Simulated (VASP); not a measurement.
FePt, 2 atoms in the cell. The structure is tetragonal, space group P4/mmm (No. 123). The conventional cell has a = 2.687 Å, b = 2.687 Å, c = 3.670 Å, α = 90.00°, β = 90.00°, γ = 90.00°. Pt (site symmetry 4/mmm) has 8 Fe at 2.64 Å and 4 Pt at 2.69 Å within 3.5 Å. Within 3.5 Å of Fe (site symmetry 4/mmm) lie 8 Pt at 2.64 Å and 4 Fe at 2.69 Å. 

* Program: VASP 6.6.1
* Task: single point
* Functional: LDA
* Potentials or basis: VASP PAW LDA potentials, release 64 (Pt_sv_GW, Fe_sv)
* Cutoff: 690 eV
* k mesh: 10 × 10 × 7
* Occupations: fermi-dirac, width 0.05 eV
* Spin: collinear spin, ferromagnetic start
* Starting moments: [0.0, 3.0] μB
* Dipole correction: no
* Further INCAR settings: ALGO = Normal; EDIFF = 1e-06; NBANDS = 28

Potentials or basis: VASP PAW LDA potentials, release 64 (Pt_sv_GW, Fe_sv).

Command:

```bash
$ cat potpaw_LDA.64/Pt_sv_GW/POTCAR potpaw_LDA.64/Fe_sv/POTCAR > POTCAR
$ mpirun -np 1 vasp_std > vasp.out
```

Hardware: 1 thread of Intel(R) Xeon(R) 6975P-C (Granite Rapids), with other jobs on the host.

Task: Estimate the wall time of this run.

Result: Run time: 56 s on 1 thread of Intel(R) Xeon(R) 6975P-C (Granite Rapids) (shared host), peak memory 0.26 GiB. Counts: scf iterations 16, k points 84.
